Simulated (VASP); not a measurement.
Wanted: the native input for a VASP 6.6.1 run.

```yaml
Task: single point
Functional: PBE
Potentials_or_basis: VASP PAW PBE potentials, release 64 (Cs_sv, Cl)
Cutoff: 500 eV
k_mesh: 4 × 4 × 4
Occupations: gaussian, width 0.01 eV
Spin: no spin polarisation
Dipole_correction: no
Further_INCAR_settings: ALGO = Normal; EDIFF = 1e-06; NBANDS = 15
```

The structure of CsCl lies in POSCAR:

```
CsCl
1.0
    0.0000000000      3.6173142679      3.5020953315
    3.6173142679      0.0000000000      3.5020953315
    3.6173142679      3.6173142679      0.0000000000
Cs Cl
1 1
Direct
    0.0000000000      0.0000000000      0.0000000000
    0.5000000000      0.5000000000      0.5000000000
```

This cell differs from its parent crystal: biaxial xy strain +3.3%.

One way to write it, as run:

INCAR

```
ALGO = Normal
EDIFF = 1E-6
ENCUT = 500
GGA = PE
GGA_COMPAT = False
ISIF = 2
ISMEAR = 0
LASPH = True
LCHARG = False
LREAL = False
LWAVE = False
NBANDS = 15
NELM = 120
PREC = Accurate
SIGMA = 0.01
```

KPOINTS

```
k-points
0
Gamma
  4 4 4
```

Potentials or basis: VASP PAW PBE potentials, release 64 (Cs_sv, Cl).

Launch:

```bash
$ cat potpaw_PBE.64/Cs_sv/POTCAR potpaw_PBE.64/Cl/POTCAR > POTCAR
$ mpirun -np 1 vasp_std > vasp.out
```

Results of the run:

```
Pressure               : -0.3 GPa
Band gap on the k mesh : 4.70 eV
```

Caveat: the cell differs from its parent crystal (biaxial xy strain +3.3%); spin-orbit coupling is left out, which moves the levels of the heavy elements.

Wall time 23 s on 1 thread of Intel(R) Xeon(R) Platinum 8259CL CPU @ 2.50GHz (Skylake/Cascade Lake), on a shared host, peak memory 0.23 GiB.
